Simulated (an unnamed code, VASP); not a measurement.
# Sn3Se2: VASP beside the unnamed code

```
Sn Se
1.0
     4.39156    0.00000    0.00000
     0.00000    4.39156    0.00000
     0.00000    0.00000   14.16270
Sn Se
6 4
Direct
  0.00000 0.50000 0.39160
  0.00000 0.50000 0.80724
  0.50000 0.00000 0.60840
  0.50000 0.00000 0.19276
  0.50000 0.50000 0.00000
  0.00000 0.00000 0.00000
  0.00000 0.50000 0.60294
  0.00000 0.50000 0.18924
  0.50000 0.00000 0.39706
  0.50000 0.00000 0.81076
```

Alike in both runs: functional PBE; k mesh 4 × 4 × 1; occupations gaussian, width 0.2 eV; no spin polarisation.

The unnamed code relaxed the structure, and its values are those at the end. VASP's run is a single point on that final structure, the one shown.

```csv
,VASP,unnamed code
version,VASP 6.6.1,unnamed code
potentials or method,"VASP PAW PBE potentials, release 64 (Sn_d, Se)","scalar-relativistic, plane waves, PAW"
plane-wave cutoff (eV),520,420
valence electrons in the cell,108,148
```

The unnamed code gave:

```
gap on the k mesh at the Fermi level (eV) : 0.04
least direct gap on the mesh (eV)         : 0.14
pressure (GPa)                            : 0.2
rms of the force components (eV/Å)        : 0.027
```

Problem. Which values does VASP return?

Solution. gap on the k mesh at the Fermi level (eV): 0.04; least direct gap on the mesh (eV): 0.14; pressure (GPa): 0.2; rms of the force components (eV/Å): 0.029.

VASP's potentials hold 108 valence electrons a cell and the unnamed code's 148, so a difference there can come from the potentials and not from the codes.

The k mesh is coarse, so the values compare programs but aren't converged.

How long it took:

|  | VASP | unnamed code |
| --- | --- | --- |
| wall time | not given | 78 s |
| run on | 1 core | 1 thread |
| processor | Intel Xeon 6975P-C (Granite Rapids) | Arm Neoverse V1 |
| launch command | `mpirun -np 1 vasp_std > vasp.out` | `dft run input.yaml --threads 1 --pin off --max-ram 2560MiB --backend cpu --events-out ev --progress --plain --runs-dir out` |

Each run was timed once on a host shared with other jobs, which can slow it. The unnamed code's time covers its whole relaxation, of 7 steps. The unnamed code was a development build.
